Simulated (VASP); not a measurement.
Sn, 2 atoms in the cell. The structure is tetragonal, space group I4_1/amd (No. 141). Conventional cell: a = 4.533 Å, b = 4.533 Å, c = 6.569 Å, α = 90.00°, β = 90.00°, γ = 90.00°. Sn (site symmetry -4m2) has 4 Sn at 2.80 Å within 3.7 Å.  This cell differs from its parent crystal: biaxial xy strain -2.4%.

| Item | Value |
| --- | --- |
| Program | VASP 6.6.1 |
| Task | single point |
| Functional | PBE |
| Potentials or basis | VASP PAW PBE potentials, release 64 (Sn_d) |
| Cutoff | 500 eV |
| k mesh | 6 × 6 × 6 |
| Occupations | fermi-dirac, width 0.02 eV |
| Spin | no spin polarisation |
| Dipole correction | no |
| Further INCAR settings | ALGO = Normal; EDIFF = 1e-06; NBANDS = 21 |

Potentials or basis: VASP PAW PBE potentials, release 64 (Sn_d).

Command:

```sh
$ cat potpaw_PBE.64/Sn_d/POTCAR > POTCAR
$ mpirun -np 1 vasp_std > vasp.out
```

Hardware: 1 thread of Intel(R) Xeon(R) Processor (Emerald Rapids), on a shared host.

Task: How long does it take, and how much memory?

Result: Run time: 34 s on 1 thread of Intel(R) Xeon(R) Processor (Emerald Rapids), with other jobs on the host, peak memory 0.21 GiB. Counts: scf iterations 12, k points 30.
